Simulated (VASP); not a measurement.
Wanted: the native input for a VASP 6.6.1 run.

| Property | Result |
| --- | --- |
| Task | single point |
| Functional | PBEsol |
| Potentials or basis | VASP PAW PBE potentials, release 64 (Na_pv) |
| Cutoff | 500 eV |
| k mesh | 22 × 22 × 22 |
| Occupations | gaussian, width 0.1 eV |
| Spin | no spin polarisation |
| Dipole correction | no |
| Further INCAR settings | ALGO = Normal; EDIFF = 1e-06; NBANDS = 10 |

The structure of Na lies in POSCAR:

```
Na
1.0
   -2.0852055448      2.0852055448      2.0852055448
    2.0852055448     -2.0852055448      2.0852055448
    2.0852055448      2.0852055448     -2.0852055448
Na
1
Direct
    0.0000000000      0.0000000000      0.0000000000
```

One way to write it, as run:

INCAR

```
ALGO = Normal
EDIFF = 1E-6
ENCUT = 500
GGA = PS
GGA_COMPAT = F
ISIF = 2
ISMEAR = 0
LASPH = T
LCHARG = T
LELF = T
LREAL = F
LVHAR = T
LWAVE = F
NBANDS = 10
NELM = 120
PREC = Accurate
SIGMA = 0.1
```

KPOINTS

```
k-points
0
Gamma
  22 22 22
```

Potentials or basis: VASP PAW PBE potentials, release 64 (Na_pv).

Command:

```console
$ cat potpaw_PBE.64/Na_pv/POTCAR > POTCAR
$ mpirun -np 1 vasp_std > vasp.out
```

It gave:

* Pressure: 0.0 GPa
* Band gap on the k mesh: zero (an odd number of electrons rules out a gap without spin polarisation)

Caveat: the PAW data sets were made with another functional, which shifts forces and pressure a little.

Run time: 34 s on 1 thread of Intel Xeon 8481C (shared host), peak memory 0.22 GiB.
